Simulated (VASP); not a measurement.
Set up this calculation in VASP 6.6.1, as the native input.

```
Task                   : relaxation of cell and atoms
Functional             : PBE
Potentials or basis    : VASP PAW PBE potentials, release 64 (B)
Cutoff                 : 600 eV
k mesh                 : 6 × 6 × 4
Occupations            : gaussian, width 0.1 eV
Spin                   : no spin polarisation
Dipole correction      : no
Further INCAR settings : ALGO = Normal; EDIFF = 1e-06; IBRION = 2; EDIFFG = -0.04; NSW = 90; ISIF = 3
```

The structure of B lies in POSCAR:

```
B
1.0
    1.6969470500     -2.0737248500      0.0000000000
    1.6969470500      2.0737248500      0.0000000000
    0.0000000000      0.0000000000      5.1228941700
B
6
Direct
    0.2078974700      0.7921025300      0.6677314300
    0.7921025300      0.2078974700      0.6677314300
    0.7921025300      0.2078974700      0.3322685700
    0.2078974700      0.7921025300      0.3322685700
    0.2921958800      0.7078041200      0.0000000000
    0.7078041200      0.2921958800      0.0000000000
```

The cell was generated, and may not be a known phase.

The input as run:

INCAR

```
SYSTEM = B
ALGO = Normal
EDIFF = 1E-6
EDIFFG = -0.04
ENCUT = 600
GGA = PE
IBRION = 2
ISIF = 3
ISMEAR = 0
LASPH = .True.
LCHARG = .False.
LREAL = .False.
LWAVE = .False.
NELM = 60
NSW = 90
PREC = Accurate
SIGMA = 0.1
```

KPOINTS

```
k-points
0
Gamma
  6 6 4
  0 0 0
```

Potentials or basis: VASP PAW PBE potentials, release 64 (B).

The run is started by

```bash
$ cat potpaw_PBE.64/B/POTCAR > POTCAR
$ mpirun -np 1 vasp_std > vasp.out
```

Results of the run:

```json
{
 "Relaxed volume": "7.15 Å³/atom",
 "Relaxed cell": "a = 3.091 Å, b = 3.091 Å, c = 5.455 Å, α = 90.00°, β = 90.00°, γ = 124.58°",
 "Space group after relaxing (to 0.1 Å)": "Cmmm (No. 65)",
 "Energy gained by relaxing": "637.4 meV/atom",
 "Ionic steps": "45",
 "Pressure after relaxing": "0.1 GPa",
 "Largest force after relaxing": "0.010 eV/Å",
 "Band gap on the k mesh": "zero (bands 9 and 10 overlap by 3.22 eV)"
}
```

Caveat: the k points lie up to 0.41 Å⁻¹ apart in the final cell, too coarse for converged energies and pressures of a metal; the volume moved by over 15 % at a fixed basis, so the end points are rough.

Run time: 5.6 min on 1 thread of Intel(R) Xeon(R) Platinum 8488C (Sapphire Rapids) (shared host), peak memory 0.16 GiB.
